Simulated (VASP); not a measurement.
# Br (Im-3m) in VASP: further runs

Aim: see how the results for Br move with the level of theory and the settings. Levels: PBE+D3(BJ), PBE. Tasks: electric field gradients.

All numbers are computed with VASP 6.6.1; they aren't measurements. Logs are shortened: lines on timing, memory, paths and dates and some standing lists are left out, and cuts for length are marked.

## (1) The cell of the first run

The structure is cubic, space group Im-3m (No. 229). The conventional cell has a = 3.766 Å, b = 3.766 Å, c = 3.766 Å, α = 90.00°, β = 90.00°, γ = 90.00°. Within 4.3 Å of Br (site symmetry m-3m) lie 14 Br at 3.26 to 3.77 Å.

## (2) Electric field gradients, PBE+D3(BJ)

Contents of INCAR:

```
PREC = Accurate ; ENCUT = 400
EDIFF = 1E-8 ; ISMEAR = -1
SIGMA = 0.05 ; LREAL = F
LASPH = T ; NELM = 120
ALGO = Normal ; ISIF = 2
LWAVE = F ; LCHARG = F
GGA = PE ; IVDW = 12
LEFG = T ; NBANDS = 10
GGA_COMPAT = F
```

Contents of KPOINTS:

```
Automatic mesh
0
Gamma
  20 20 20
  0.5 0.5 0.5
```

Contents of POSCAR:

```
Br
1.0
   -1.8830685219      1.8830685219      1.8830685219
    1.8830685219     -1.8830685219      1.8830685219
    1.8830685219      1.8830685219     -1.8830685219
Br
1
Direct
    0.0000000000      0.0000000000      0.0000000000
```

Potentials or basis: VASP PAW PBE potentials, release 64 (Br).

On the command line:

```sh
$ cat potpaw_PBE.64/Br/POTCAR > POTCAR
$ mpirun -np 1 vasp_std > vasp.out
```

OUTCAR:

```text
PREC = Accurate
   ENCUT = 400
   EDIFF = 1E-8
   ISMEAR = -1
   LREAL = F
   LASPH = T
   NELM = 120
   ISIF = 2
   GGA = PE
   IVDW = 12
 IVDW          = 12

 ion  position               nearest neighbor table
   1  0.000  0.000  0.000-

  LATTYP: Found a body centered cubic cell.
 ALAT       =     3.7661370438

  Lattice vectors:

 A1 = (  -1.8830685219,   1.8830685219,   1.8830685219)
 A2 = (   1.8830685219,  -1.8830685219,   1.8830685219)
 A3 = (   1.8830685219,   1.8830685219,  -1.8830685219)

Analysis of symmetry for initial positions (statically):
=====================================================================
 Subroutine PRICEL returns:
 Original cell was already a primitive cell.

 Routine SETGRP: Setting up the symmetry group for a
 body centered cubic supercell.

 Subroutine GETGRP returns: Found 48 space group operations
 (whereof 48 operations were pure point group operations)
 out of a pool of 48 trial point group operations.

The static configuration has the point symmetry O_h .

Analysis of symmetry for dynamics (positions and initial velocities):
=====================================================================
 Subroutine PRICEL returns:
 Original cell was already a primitive cell.

 Routine SETGRP: Setting up the symmetry group for a
 body centered cubic supercell.

 Subroutine GETGRP returns: Found 48 space group operations
 (whereof 48 operations were pure point group operations)
 out of a pool of 48 trial point group operations.

The dynamic configuration has the point symmetry O_h .

 Subroutine INISYM returns: Found 48 space group operations
 (whereof 48 operations are pure point group operations),
 and found     1 'primitive' translations

----------------------------------------------------------------------------------------

                                     Primitive cell

  volume of cell :      26.7090

  direct lattice vectors                    reciprocal lattice vectors
    -1.883068522  1.883068522  1.883068522     0.000000000  0.265524060  0.265524060
     1.883068522 -1.883068522  1.883068522     0.265524060  0.000000000  0.265524060
     1.883068522  1.883068522 -1.883068522     0.265524060  0.265524060  0.000000000

  length of vectors
     3.261570354  3.261570354  3.261570354     0.375507727  0.375507727  0.375507727

  position of ions in fractional coordinates (direct lattice)
     0.000000000  0.000000000  0.000000000

  ion indices of the primitive-cell ions
   primitive index   ion index
                 1           1

----------------------------------------------------------------------------------------

 KPOINTS: Automatic mesh

Automatic generation of k-mesh.
 Grid dimensions read from file:
 generate k-points for:   20   20   20

 Generating k-lattice:

  Cartesian coordinates                     Fractional coordinates (reciprocal lattice)
     0.000000000  0.013276203  0.013276203     0.050000000  0.000000000  0.000000000
     0.013276203  0.000000000  0.013276203     0.000000000  0.050000000  0.000000000
     0.013276203  0.013276203  0.000000000     0.000000000  0.000000000  0.050000000

  Length of vectors
     0.018775386  0.018775386  0.018775386

  Shift w.r.t. Gamma in fractional coordinates (k-lattice)
     0.500000000  0.500000000  0.500000000

 Subroutine IBZKPT returns following result:
 ===========================================

 Found    250 irreducible k-points:

 Following reciprocal coordinates:
            Coordinates               Weight
  0.025000  0.025000  0.025000      8.000000
  0.075000  0.025000  0.025000     24.000000
  0.125000  0.025000  0.025000     24.000000
  0.175000  0.025000  0.025000     24.000000
  0.225000  0.025000  0.025000     24.000000
  0.275000  0.025000  0.025000     24.000000
[... 16 lines left out ...]
  0.225000  0.125000  0.025000     48.000000
  0.275000  0.125000  0.025000     48.000000
 [... further k-points ...]
   k-points           NKPTS =    250   k-points in BZ     NKDIM =    250   number of bands    NBANDS=     10
   number of dos      NEDOS =    301   number of ions     NIONS =      1
   total plane-waves  NPLWV =  13824
   dimension x,y,z NGX =    24 NGY =   24 NGZ =   24
   dimension x,y,z NGXF=    48 NGYF=   48 NGZF=   48
   ions per type =               1
   NGX,Y,Z   is equivalent  to a cutoff of  12.23, 12.23, 12.23 a.u.
   NGXF,Y,Z  is equivalent  to a cutoff of  24.47, 24.47, 24.47 a.u.
 SYSTEM =  unknown system
   PREC   = accura    normal or accurate (medium, high low for compatibility)
   ISTART =      0    job   : 0-new  1-cont  2-samecut
   ICHARG =      2    charge: 1-file 2-atom 10-const
   ISPIN  =      1    spin polarized calculation?
   LNONCOLLINEAR =      F non collinear calculations
   LSORBIT =      F    spin-orbit coupling
   LASPH  =      T    aspherical Exc in radial PAW
   ENCUT  =  400.0 eV  29.40 Ry    5.42 a.u.   5.32  5.32  5.32*2*pi/ulx,y,z
   NELM   =    120;   NELMIN=  2; NELMDL= -5     # of ELM steps
   EDIFF  = 0.1E-07   stopping-criterion for ELM
   LREAL  =      F    real-space projection
   EDIFFG = 0.1E-06   stopping-criterion for IOM
   NSW    =      0    number of steps for IOM
   IBRION =     -1    ionic relax: 0-MD 1-quasi-New 2-CG
   NFREE  =      0    steps in history (QN), initial steepest desc. (CG)
   ISIF   =      2    stress and relaxation
   ISYM   =      2    0-nonsym 1-usesym 2-fastsym
   POTIM  = 0.5000    time-step for ionic-motion
   TEBEG  =    0.0;   TEEND  =   0.0 temperature during run
   PSTRESS=    0.0 pullay stress
   NELECT =       7.0000    total number of electrons
   NUPDOWN=      -1.0000    fix difference up-down
   EMIN   =  10.00;   EMAX   =-10.00  energy-range for DOS
   EFERMI =   0.00;   METHOD = LEGACY
   ISMEAR =    -1;   SIGMA  =   0.05  broadening in eV -4-tet -1-fermi 0-gaus
   EFERMI_NEDOS =   21; number of points for ismear=-14 and -15
   IALGO  =     38    algorithm
   IMIX   =      4    mixing-type and parameters
     AMIX     =   0.40;   BMIX     =  1.00
     AMIX_MAG =   1.60;   BMIX_MAG =  1.00
  volume/ion in A,a.u.               =      26.71       180.24
  Fermi-wavevector in a.u.,A,eV,Ry     =   1.047662  1.979795 14.933709  1.097597
  Thomas-Fermi vector in A             =   2.182552
   LORBIT       =      0    0 simple, 1 ext, 2 COOP (PROOUT), +10 PAW based schemes
   GGA     = PE    functional components
   LHFCALC =     F    Hartree Fock is set to
   AEXX    =    0.0000 exact exchange contribution
   IVDW    =    12    specifies the selected vdW correction
   LEPSILON=     F    determine dielectric tensor
   LRPA    =     F    only Hartree local field effects (RPA)
 non-spin polarized calculation
  energy-cutoff  :      400.00
  volume of cell :       26.71
 maximum number of plane-waves:       496
 NGX is ok and might be reduce to    24
   NGX = 11   NGY = 11   NGZ = 11

 number of electron       6.9999998 magnetization

 Free energy of the ion-electron system (eV)
  ---------------------------------------------------
  ext. energy  EPLUGINS =         0.00000000
  ---------------------------------------------------
  free energy    TOTEN  =        -1.01839073 eV

  energy without entropy =       -1.00091061  energy(sigma->0) =       -1.00965067

 E-fermi :   1.5304     XC(G=0):  -9.2422

 val. band max:        1.5298083057   @ k =  -0.3250   0.4750   0.0750
 cond. band min:       1.5319736741   @ k =  -0.3750  -0.3750   0.0250
 fundamental gap:      0.0021653684
 Fermi energy:         1.5304375374

 k-point     1 :       0.0250    0.0250    0.0250
  band No.  band energies     occupation
      1     -13.7435      2.00000
      2       1.9510      0.00045
      3       2.2156      0.00000
      4       2.2156      0.00000
      5       9.5910      0.00000
      6      14.0160      0.00000
      7      14.0160      0.00000
      8      14.4609      0.00000
      9      16.5421      0.00000
     10      16.5421      0.00000

 k-point     2 :       0.0750    0.0250    0.0250
  band No.  band energies     occupation
      1     -13.6620      2.00000
      2       1.4602      1.60616
      3       2.0925      0.00003
      4       2.1962      0.00000
      5      10.0342      0.00000
      6      13.6351      0.00000
      7      13.7452      0.00000
      8      14.9198      0.00000
      9      16.1172      0.00000
     10      16.5203      0.00000

 k-point     3 :       0.1250    0.0250    0.0250
  band No.  band energies     occupation
      1     -13.5308      2.00000
      2       0.7950      2.00000
      3       1.8912      0.00147
      4       2.1657      0.00001
      5      10.5316      0.00000
      6      13.1700      0.00000
      7      13.4220      0.00000
      8      15.5885      0.00000
      9      16.0788      0.00000
     10      16.4644      0.00000

 k-point     4 :       0.1750    0.0250    0.0250
  band No.  band energies     occupation
      1     -13.3574      2.00000
      2       0.0493      2.00000
      3       1.6503      0.16663
      4       2.1266      0.00001
      5      10.7426      0.00000
      6      12.7040      0.00000
      7      13.4189      0.00000
      8      16.2247      0.00000
      9      16.4498      0.00000
     10      16.6083      0.00000
[... 222 lines left out ...]
 k-point    22 :       0.1750    0.1250    0.0250
  band No.  band energies     occupation
      1     -13.0488      2.00000
      2      -0.9164      2.00000
      3       1.2059      1.99697
      4       1.8298      0.00501
      5      11.1552      0.00000
      6      12.2545      0.00000
      7      13.2868      0.00000
      8      16.0684      0.00000
      9      17.7033      0.00000
     10      18.7543      0.00000

 k-point    23 :       0.2250    0.1250    0.0250
  band No.  band energies     occupation
      1     -12.8432      2.00000
      2      -1.4781      2.00000
      3       0.8755      2.00000
      4       1.7521      0.02346
      5      10.8285      0.00000
      6      12.0546      0.00000
      7      13.9935      0.00000
      8      16.4289      0.00000
      9      18.1347      0.00000
     10      19.8811      0.00000

 k-point    24 :       0.2750    0.1250    0.0250
  band No.  band energies     occupation
      1     -12.6448      2.00000
      2      -1.9744      2.00000
      3       0.5877      2.00000
      4       1.6868      0.08403
      5      10.4943      0.00000
      6      11.9029      0.00000
      7      14.7518      0.00000
      8      16.9500      0.00000
      9      18.5495      0.00000
     10      20.6645      0.00000

 [... further k-points ...]

------------------------ aborting loop because EDIFF is reached ----------------------------------------

 Edisp (eV)   -0.27841

 E8    (eV) :    -0.1115

  FORCE on cell =-STRESS in cart. coord.  units (eV):
  Direction    XX          YY          ZZ          XY          YZ          ZX
  --------------------------------------------------------------------------------------
  -------------------------------------------------------------------------------------
  Total      -0.27809    -0.27809    -0.27809     0.00000     0.00000    -0.00000
  in kB     -16.68138   -16.68138   -16.68138     0.00000     0.00000    -0.00000
  external pressure =      -16.68 kB  Pullay stress =        0.00 kB

 VOLUME and BASIS-vectors are now :
 -----------------------------------------------------------------------------
  energy-cutoff  :      400.00
  volume of cell :       26.71
      direct lattice vectors                 reciprocal lattice vectors
    -1.883068522  1.883068522  1.883068522     0.000000000  0.265524060  0.265524060
     1.883068522 -1.883068522  1.883068522     0.265524060  0.000000000  0.265524060
     1.883068522  1.883068522 -1.883068522     0.265524060  0.265524060  0.000000000

 POSITION                                       TOTAL-FORCE (eV/Angst)
 -----------------------------------------------------------------------------------
      0.00000      0.00000      0.00000        -0.000000     -0.000000      0.000000
 -----------------------------------------------------------------------------------
    total drift:                                0.000000     -0.000000     -0.000000

  FREE ENERGIE OF THE ION-ELECTRON SYSTEM (eV)
  ---------------------------------------------------
  free  energy   TOTEN  =        -1.2967996790 eV

  energy  without entropy=       -1.2793195608  energy(sigma->0) =       -1.28805962

 Electric field gradients (V/A^2)
---------------------------------------------------------------------
 ion       V_xx      V_yy      V_zz      V_xy      V_xz      V_yz
---------------------------------------------------------------------
   1       0.000     0.000    -0.000    -0.000    -0.000    -0.000
---------------------------------------------------------------------

 Electric field gradients after diagonalization (V/A^2)
 (convention: |V_zz| > |V_xx| > |V_yy|)
----------------------------------------------------------------------
 ion       V_xx      V_yy      V_zz     asymmetry (V_yy - V_xx)/ V_zz
----------------------------------------------------------------------
   1       0.000     0.000    -0.001       0.000
----------------------------------------------------------------------

           NMR quadrupolar parameters

 Cq : quadrupolar parameter    Cq=e*Q*V_zz/h
 eta: asymmetry parameters     (V_yy - V_xx)/ V_zz
 Q  : nuclear electric quadrupole moment in mb (millibarn)
----------------------------------------------------------------------
 ion       Cq(MHz)       eta       Q (mb)
----------------------------------------------------------------------
   1      -0.000       0.000       1.000
----------------------------------------------------------------------
```

Run time: 25 s. Hardware: 1 thread of Intel Xeon (Emerald Rapids), shared host; peak memory 0.17 GiB.

Results:

* Free energy: -1.2968 eV
* Pressure: -1.7 GPa
* Band gap on the k mesh: zero (an odd number of electrons rules out a gap without spin polarisation)
* Largest electric field gradient by atom: under 0.05 V/Å² on every atom
* Dispersion energy per atom: -0.278 eV

Caveat: three body term missing; an odd number of electrons without spin polarisation forces a metal; a magnetic or distorted state may lie lower.

(Continued in part 2 of 3.)
